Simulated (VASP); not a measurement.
# NbN in VASP: further runs

NbN is run at these levels: PBE+D3(BJ); tasks: single point.

All numbers are computed with VASP 6.6.1; they aren't measurements. Logs are shortened: lines on timing, memory, paths and dates and some standing lists are left out, and cuts for length are marked.

## 1. The cell of the first run

The cell holds a slab with vacuum, 4 atoms: a = 3.115 Å, b = 3.115 Å, c = 19.264 Å, α = 90.00°, β = 90.00°, γ = 120.00°.

## 2. Single point, PBE+D3(BJ), collinear spin

The input, INCAR:

```
SYSTEM = NbN
PREC = Accurate
ENCUT = 520
EDIFF = 1E-6
ISMEAR = 0
SIGMA = 0.1
LREAL = .False.
LASPH = .True.
NELM = 200
ALGO = Normal
ISIF = 2
LWAVE = .False.
LCHARG = .False.
ISPIN = 2
MAGMOM = 0 0 0 3
LORBIT = 11
LMAXMIX = 4
LDIPOL = .True.
IDIPOL = 3
DIPOL = 0.5 0.5 0.325
GGA = PE
IVDW = 12
NBANDS = 30
GGA_COMPAT = .False.
NELMDL = -8
```

The input, KPOINTS:

```
regular mesh
0
Gamma
  9 9 1
  0 0 0
```

The input, POSCAR:

```
NbN
1.0
    3.1149508386      0.0000000000      0.0000000000
   -1.5574754193      2.6976265578      0.0000000000
    0.0000000000      0.0000000000     19.2644701029
Nb N
2 2
Direct
    0.3333333333      0.6666666667      0.3251825806
    0.6666666667      0.3333333333      0.2076361290
    0.0000000000      0.0000000000      0.2664093548
    0.4444444444      0.5555555556      0.5021923806
```

Potentials or basis: VASP PAW PBE potentials, release 64 (Nb_sv, N).

Command:

```console
$ cat potpaw_PBE.64/Nb_sv/POTCAR potpaw_PBE.64/N/POTCAR > POTCAR
$ mpirun -np 1 vasp_std > vasp.out
```

OUTCAR:

```text
SYSTEM = NbN
   PREC = Accurate
   ENCUT = 520
   EDIFF = 1E-6
   ISMEAR = 0
   LREAL = .False.
   LASPH = .True.
   NELM = 200
   ISIF = 2
   ISPIN = 2
   LORBIT = 11
   GGA = PE
   IVDW = 12
   NELMDL = -8
 IVDW          = 12

 ion  position               nearest neighbor table
   1  0.333  0.667  0.325-   3 2.13   3 2.13   3 2.13   2 2.89   2 2.89   2 2.89
   2  0.667  0.333  0.208-   3 2.13   3 2.13   3 2.13   1 2.89   1 2.89   1 2.89
   3  0.000  0.000  0.266-   2 2.13   1 2.13   2 2.13   1 2.13   2 2.13   1 2.13
   4  0.444  0.556  0.502-

  LATTYP: Found a hexagonal cell.
 ALAT       =     3.1149508386
 C/A-ratio  =     6.1845181838

  Lattice vectors:

 A1 = (   3.1149508386,   0.0000000000,   0.0000000000)
 A2 = (  -1.5574754193,   2.6976265578,   0.0000000000)
 A3 = (   0.0000000000,   0.0000000000,  19.2644701029)

Analysis of symmetry for initial positions (statically):
=====================================================================
 Subroutine PRICEL returns:
 Original cell was already a primitive cell.

 Routine SETGRP: Setting up the symmetry group for a
 hexagonal supercell.

 Subroutine GETGRP returns: Found  2 space group operations
 (whereof  2 operations were pure point group operations)
 out of a pool of 24 trial point group operations.

The static configuration has the point symmetry C_1h.

Analysis of symmetry for dynamics (positions and initial velocities):
=====================================================================
 Subroutine PRICEL returns:
 Original cell was already a primitive cell.

 Routine SETGRP: Setting up the symmetry group for a
 hexagonal supercell.

 Subroutine GETGRP returns: Found  2 space group operations
 (whereof  2 operations were pure point group operations)
 out of a pool of 24 trial point group operations.

The dynamic configuration has the point symmetry C_1h.

Analysis of structural, dynamic, and magnetic symmetry:
=====================================================================
 Subroutine PRICEL returns:
 Original cell was already a primitive cell.

 Routine SETGRP: Setting up the symmetry group for a
 hexagonal supercell.

 Subroutine GETGRP returns: Found  2 space group operations
 (whereof  2 operations were pure point group operations)
 out of a pool of 24 trial point group operations.

The overall configuration has the point symmetry C_1h.

 Subroutine INISYM returns: Found  2 space group operations
 (whereof  2 operations are pure point group operations),
 and found     1 'primitive' translations

----------------------------------------------------------------------------------------

                                     Primitive cell

  volume of cell :     161.8788

  direct lattice vectors                    reciprocal lattice vectors
     3.114950839  0.000000000  0.000000000     0.321032354  0.185348116  0.000000000
    -1.557475419  2.697626558  0.000000000     0.000000000  0.370696232  0.000000000
     0.000000000  0.000000000 19.264470103     0.000000000  0.000000000  0.051909032

  length of vectors
     3.114950839  3.114950839 19.264470103     0.370696232  0.370696232  0.051909032

  position of ions in fractional coordinates (direct lattice)
     0.333333333  0.666666667  0.325182581
     0.666666667  0.333333333  0.207636129
     0.000000000  0.000000000  0.266409355
     0.444444444  0.555555556  0.502192381

  ion indices of the primitive-cell ions
   primitive index   ion index
                 1           1
                 2           2
                 3           3
                 4           4

----------------------------------------------------------------------------------------

 KPOINTS: regular mesh

Automatic generation of k-mesh.
 Grid dimensions read from file:
 generate k-points for:    9    9    1

 Generating k-lattice:

  Cartesian coordinates                     Fractional coordinates (reciprocal lattice)
     0.035670262  0.020594235  0.000000000     0.111111111  0.000000000  0.000000000
     0.000000000  0.041188470  0.000000000     0.000000000  0.111111111  0.000000000
     0.000000000  0.000000000  0.051909032     0.000000000  0.000000000  1.000000000

  Length of vectors
     0.041188470  0.041188470  0.051909032

  Shift w.r.t. Gamma in fractional coordinates (k-lattice)
     0.000000000  0.000000000  0.000000000

 Subroutine IBZKPT returns following result:
 ===========================================

 Found     25 irreducible k-points:

 Following reciprocal coordinates:
            Coordinates               Weight
  0.000000  0.000000  0.000000      1.000000
  0.111111 -0.000000  0.000000      4.000000
 -0.111111  0.111111  0.000000      2.000000
  0.222222  0.000000  0.000000      4.000000
 -0.222222  0.222222  0.000000      2.000000
  0.333333  0.000000  0.000000      4.000000
[... 16 lines left out ...]
 -0.222222 -0.444444  0.000000      4.000000
  0.444444  0.333333  0.000000      4.000000
   k-points           NKPTS =     25   k-points in BZ     NKDIM =     25   number of bands    NBANDS=     30
   number of dos      NEDOS =    301   number of ions     NIONS =      4
   total plane-waves  NPLWV =  82944
   dimension x,y,z NGX =    24 NGY =   24 NGZ =  144
   dimension x,y,z NGXF=    48 NGYF=   48 NGZF=  288
   ions per type =               2   2
   NGX,Y,Z   is equivalent  to a cutoff of  12.81, 12.81, 12.43 a.u.
   NGXF,Y,Z  is equivalent  to a cutoff of  25.62, 25.62, 24.85 a.u.
 SYSTEM =  NbN
   PREC   = accura    normal or accurate (medium, high low for compatibility)
   ISTART =      0    job   : 0-new  1-cont  2-samecut
   ICHARG =      2    charge: 1-file 2-atom 10-const
   ISPIN  =      2    spin polarized calculation?
   LNONCOLLINEAR =      F non collinear calculations
   LSORBIT =      F    spin-orbit coupling
   LASPH  =      T    aspherical Exc in radial PAW
   ENCUT  =  520.0 eV  38.22 Ry    6.18 a.u.   5.79  5.79 35.82*2*pi/ulx,y,z
   NELM   =    200;   NELMIN=  2; NELMDL= -8     # of ELM steps
   EDIFF  = 0.1E-05   stopping-criterion for ELM
   LREAL  =      F    real-space projection
   EDIFFG = 0.1E-04   stopping-criterion for IOM
   NSW    =      0    number of steps for IOM
   IBRION =     -1    ionic relax: 0-MD 1-quasi-New 2-CG
   NFREE  =      0    steps in history (QN), initial steepest desc. (CG)
   ISIF   =      2    stress and relaxation
   ISYM   =      2    0-nonsym 1-usesym 2-fastsym
   POTIM  = 0.5000    time-step for ionic-motion
   TEBEG  =    0.0;   TEEND  =   0.0 temperature during run
   PSTRESS=    0.0 pullay stress
   NELECT =      36.0000    total number of electrons
   NUPDOWN=      -1.0000    fix difference up-down
   EMIN   =  10.00;   EMAX   =-10.00  energy-range for DOS
   EFERMI =   0.00;   METHOD = LEGACY
   ISMEAR =     0;   SIGMA  =   0.10  broadening in eV -4-tet -1-fermi 0-gaus
   EFERMI_NEDOS =   21; number of points for ismear=-14 and -15
   IALGO  =     38    algorithm
   IMIX   =      4    mixing-type and parameters
     AMIX     =   0.40;   BMIX     =  1.00
     AMIX_MAG =   1.60;   BMIX_MAG =  1.00
  volume/ion in A,a.u.               =      40.47       273.10
  Fermi-wavevector in a.u.,A,eV,Ry     =   0.991849  1.874323 13.384932  0.983765
  Thomas-Fermi vector in A             =   2.123620
   LORBIT       =     11    0 simple, 1 ext, 2 COOP (PROOUT), +10 PAW based schemes
   GGA     = PE    functional components
   LHFCALC =     F    Hartree Fock is set to
   AEXX    =    0.0000 exact exchange contribution
   IVDW    =    12    specifies the selected vdW correction
   LEPSILON=     F    determine dielectric tensor
   LRPA    =     F    only Hartree local field effects (RPA)
 spin polarized calculation
 Gauss-broadening in eV      SIGMA  =   0.10
  energy-cutoff  :      520.00
  volume of cell :      161.88
 maximum number of plane-waves:      4386
   NGX = 11   NGY = 11   NGZ = 71

 dipolmoment           0.000000      0.000000     -0.065816 electrons x Angstroem

 number of electron      36.0000001 magnetization       2.6866004

 dipolmoment           0.000000      0.000000      0.067337 electrons x Angstroem

 Free energy of the ion-electron system (eV)
  ---------------------------------------------------
  ext. energy  EPLUGINS =         0.00000000
  ---------------------------------------------------
  free energy    TOTEN  =       -31.79634723 eV

  energy without entropy =      -31.78339171  energy(sigma->0) =      -31.78986947

 E-fermi :  -0.3641     XC(G=0):  -5.0683

 val. band max:       -0.4036965047   @ k =  -0.4444   0.4444   0.0000
 cond. band min:      -0.3510213889   @ k =   0.1111  -0.0000   0.0000
 fundamental gap:      0.0526751158
 Fermi energy:        -0.3640737337

 spin component 1

 k-point     1 :       0.0000    0.0000    0.0000
  band No.  band energies     occupation
      1     -55.9029      1.00000
      2     -55.7433      1.00000
      3     -32.5511      1.00000
      4     -31.6422      1.00000
      5     -31.6124      1.00000
      6     -31.6122      1.00000
[... 22 lines left out ...]
     29       5.0157      0.00000
     30       5.0176      0.00000

 k-point     2 :       0.1111   -0.0000    0.0000
  band No.  band energies     occupation
      1     -55.8889      1.00000
      2     -55.7377      1.00000
      3     -32.5297      1.00000
      4     -31.7542      1.00000
      5     -31.6464      1.00000
      6     -31.6040      1.00000
[... 22 lines left out ...]
     29       5.0471      0.00000
     30       5.5561      0.00000

 k-point     3 :      -0.1111    0.1111    0.0000
  band No.  band energies     occupation
      1     -55.8889      1.00000
      2     -55.7377      1.00000
      3     -32.5297      1.00000
      4     -31.7546      1.00000
      5     -31.6462      1.00000
      6     -31.6031      1.00000
[... 682 lines left out ...]
     29       7.9018      0.00000
     30       8.5189      0.00000

 k-point    24 :       0.4444    0.3333    0.0000
  band No.  band energies     occupation
      1     -55.7524      1.00000
      2     -55.7138      1.00000
      3     -32.4347      1.00000
      4     -32.2839      1.00000
      5     -32.1121      1.00000
      6     -31.8437      1.00000
[... 22 lines left out ...]
     29       7.8814      0.00000
     30       8.5185      0.00000

 [... further k-points ...]

 spin component 2

 k-point     1 :       0.0000    0.0000    0.0000
  band No.  band energies     occupation
      1     -55.9104      1.00000
      2     -55.7480      1.00000
      3     -32.5761      1.00000
      4     -31.6672      1.00000
      5     -31.6133      1.00000
      6     -31.6123      1.00000
[... 22 lines left out ...]
     29       4.9957      0.00000
     30       4.9973      0.00000

 k-point     2 :       0.1111   -0.0000    0.0000
  band No.  band energies     occupation
      1     -55.8964      1.00000
      2     -55.7424      1.00000
      3     -32.5541      1.00000
      4     -31.7639      1.00000
      5     -31.6467      1.00000
      6     -31.6183      1.00000
[... 22 lines left out ...]
     29       5.0272      0.00000
     30       5.5376      0.00000

 k-point     3 :      -0.1111    0.1111    0.0000
  band No.  band energies     occupation
      1     -55.8964      1.00000
      2     -55.7424      1.00000
      3     -32.5541      1.00000
      4     -31.7643      1.00000
      5     -31.6459      1.00000
      6     -31.6185      1.00000
[... 682 lines left out ...]
     29       7.8612      0.00000
     30       8.4845      0.00000

 k-point    24 :       0.4444    0.3333    0.0000
  band No.  band energies     occupation
      1     -55.7635      1.00000
      2     -55.7153      1.00000
      3     -32.4386      1.00000
      4     -32.2942      1.00000
      5     -32.1178      1.00000
      6     -31.8473      1.00000
[... 22 lines left out ...]
     29       7.8320      0.00000
     30       8.4822      0.00000

 [... further k-points ...]

------------------------ aborting loop because EDIFF is reached ----------------------------------------

 vacuum level on the upper side and lower side of the slab       (xc-potential included)         0.704        -0.706

 Edisp (eV)   -1.08435

 E8    (eV) :    -0.4985

  FORCE on cell =-STRESS in cart. coord.  units (eV):
  Direction    XX          YY          ZZ          XY          YZ          ZX
  --------------------------------------------------------------------------------------
  -------------------------------------------------------------------------------------
  Total       0.32055     0.35054    -2.03183     0.02597     0.08367    -0.14493
  in kB       3.17261     3.46942   -20.10976     0.25704     0.82815    -1.43439
  external pressure =       -4.49 kB  Pullay stress =        0.00 kB

 VOLUME and BASIS-vectors are now :
 -----------------------------------------------------------------------------
  energy-cutoff  :      520.00
  volume of cell :      161.88
      direct lattice vectors                 reciprocal lattice vectors
     3.114950839  0.000000000  0.000000000     0.321032354  0.185348116  0.000000000
    -1.557475419  2.697626558  0.000000000     0.000000000  0.370696232  0.000000000
     0.000000000  0.000000000 19.264470103     0.000000000  0.000000000  0.051909032

 POSITION                                       TOTAL-FORCE (eV/Angst)
 -----------------------------------------------------------------------------------
     -0.00000      1.79842      6.26447         0.035372     -0.020422      0.509273
      1.55748      0.89921      4.00000        -0.003710      0.002142      0.026615
      0.00000      0.00000      5.13224         0.009997     -0.005772      0.018064
      0.51916      1.49868      9.67447        -0.041659      0.024052     -0.553952
 -----------------------------------------------------------------------------------
    total drift:                               -0.000004      0.000002     -0.000275

  FREE ENERGIE OF THE ION-ELECTRON SYSTEM (eV)
  ---------------------------------------------------
  free  energy   TOTEN  =       -32.8806934545 eV

  energy  without entropy=      -32.8677379364  energy(sigma->0) =      -32.87421570

 vacuum level on the upper side and lower side of the slab         5.738         4.288

 total charge

# of ion       s       p       d       tot
------------------------------------------
    1        2.159   6.030   2.478  10.667
    2        2.168   6.034   2.457  10.659
    3        1.264   2.484   0.000   3.747
    4        1.361   1.923   0.000   3.283
--------------------------------------------------
tot          6.951  16.471   4.935  28.356

 magnetization (x)

# of ion       s       p       d       tot
------------------------------------------
    1       -0.007  -0.004  -0.012  -0.023
    2       -0.001  -0.000   0.005   0.004
    3       -0.001  -0.006   0.000  -0.007
    4        0.042   1.819   0.000   1.861
--------------------------------------------------
tot          0.034   1.809  -0.007   1.836
```

Wall time 8.6 min (1 thread of Oxide Virtual Turin-like, shared host); peak memory 0.41 GiB.

What came out:

| Item | Value |
| --- | --- |
| Free energy | -32.8807 eV |
| Largest force | 0.556 eV/Å |
| Net moment | 2.69 μB per cell |
| Site moments | Nb -0.02, +0.00; N -0.01, +1.86 μB |
| Valence electrons inside the program's atomic spheres | Nb 10.67, 10.66; N 3.75, 3.28 |
| Dispersion energy per atom | -0.271 eV |

Forces on the atoms (eV/Å):
```
Nb   0.035 -0.020  0.509
Nb  -0.004  0.002  0.027
N    0.010 -0.006  0.018
N   -0.042  0.024 -0.554
```

## 3. Single point, PBE+D3(BJ), collinear spin

The input, INCAR:

```
PREC     = Accurate       # precision mode
ENCUT    = 520            # plane-wave cutoff, eV
EDIFF    = 1E-6           # SCF threshold, eV
ISMEAR   = 0              # smearing method
SIGMA    = 0.1            # smearing width, eV
LREAL    = F              # projectors in reciprocal space
LASPH    = T              # aspherical terms in the spheres
NELM     = 200            # most SCF steps
ALGO     = Normal         # electronic algorithm
ISIF     = 2              # what is computed and relaxed
LWAVE    = F              # write WAVECAR
LCHARG   = T              # write CHGCAR
ISPIN    = 2              # spin polarisation
MAGMOM   = 0 0 0 3        # initial moments
LORBIT   = 11             # projections on sites
LMAXMIX  = 4              # l up to which the mixer works
LDIPOL   = T            
IDIPOL   = 3            
DIPOL    = 0.5 0.5 0.300
GGA      = PE             # functional
IVDW     = 12             # dispersion correction
LELF     = T              # ELF
LVHAR    = T            
LVACPOTAV= T            
NBANDS   = 30             # bands
GGA_COMPAT= F            
NELMDL   = -8
```

The input, KPOINTS:

```
Automatic mesh
0
Gamma
  9 9 1
```

POSCAR, as its differences from that of step 2:

```diff
@@ -11,2 +11,2 @@
     0.0000000000      0.0000000000      0.2664093548
-    0.4444444444      0.5555555556      0.5021923806
+    0.5555555556      0.4444444444      0.3994124968
```

Potentials or basis: VASP PAW PBE potentials, release 64 (Nb_sv, N).

Command:

```console
$ cat potpaw_PBE.64/Nb_sv/POTCAR potpaw_PBE.64/N/POTCAR > POTCAR
$ mpirun -np 1 vasp_std > vasp.out
```

Wall time 13 min (1 thread of Oxide Virtual Turin-like, shared host); peak memory 0.41 GiB.

It converged, with:

- Free energy: -37.8421 eV
- Largest force: 5.138 eV/Å
- Band gap on the k mesh: 0.05 eV (least direct gap 0.27 eV)
- Net moment: 0.00 μB per cell
- Valence electrons inside the program's atomic spheres: Nb 10.79, 10.68; N 3.79, 3.54
- Dispersion energy per atom: -0.300 eV

Forces on the atoms (eV/Å):
```
Nb  -0.022  0.013  5.138
Nb  -0.503  0.290 -2.087
N   -0.906  0.523 -1.090
N    1.430 -0.826 -1.961
```

Levels at points of the mesh, in eV from the valence-band top:
Spin up:
```csv
k point,band 16,band 17,band 18,band 19,band 20,band 21
"(0.00, 0.00, 0.00)",-1.41,-0.78,-0.62,0.63,0.65,1.35
```
Spin down:
| k point | band 14 | band 15 | band 16 | band 17 | band 18 | band 19 | band 20 | band 21 | band 22 | band 23 |
| --- | --- | --- | --- | --- | --- | --- | --- | --- | --- | --- |
| (0.00, 0.00, 0.00) | -2.16 | -1.58 | -1.41 | -0.78 | -0.62 | 0.63 | 0.65 | 1.35 | 1.88 | 2.15 |

The gap in the log of VASP goes by the Fermi energy; the results here count the filled bands.